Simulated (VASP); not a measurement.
A run of VASP 6.6.1:

Contents of INCAR:

```
PREC     = Accurate       # precision mode
ENCUT    = 520            # plane-wave cutoff, eV
EDIFF    = 1E-6           # SCF threshold, eV
ISMEAR   = 0              # smearing method
SIGMA    = 0.1            # smearing width, eV
LREAL    = F              # projectors in reciprocal space
LASPH    = T              # aspherical terms in the spheres
NELM     = 100            # most SCF steps
ALGO     = Normal         # electronic algorithm
ISIF     = 2              # what is computed and relaxed
LWAVE    = F              # write WAVECAR
LCHARG   = F              # write CHGCAR
LDIPOL   = T            
IDIPOL   = 3            
DIPOL    = 0.5 0.5 0.282
GGA      = PE             # functional
NBANDS   = 18             # bands
```

KPOINTS

```
Automatic mesh
0
Gamma
  20 20 1
```

POSCAR

```
Au
1.0
    2.7486545814      0.0000000000      0.0000000000
    0.0000000000      2.7486545814      0.0000000000
    0.0000000000      0.0000000000     28.3324991076
Au
2
Direct
    0.0000000000      0.5000000000      0.2419717425
    0.5000000000      0.0000000000      0.3227507671
```

Potentials or basis: VASP PAW PBE potentials, release 64 (Au).

Launch:

```console
$ cat potpaw_PBE.64/Au/POTCAR > POTCAR
$ mpirun -np 1 vasp_std > vasp.out
```

Hardware: 1 thread of Intel(R) Xeon(R) 6975P-C (Granite Rapids) (shared host).

Q: How long does it take, and how much memory?

A: Wall time 2.1 min on 1 thread of Intel(R) Xeon(R) 6975P-C (Granite Rapids), on a shared host, peak memory 0.4 GiB. Counts: scf iterations 17, k points 66.
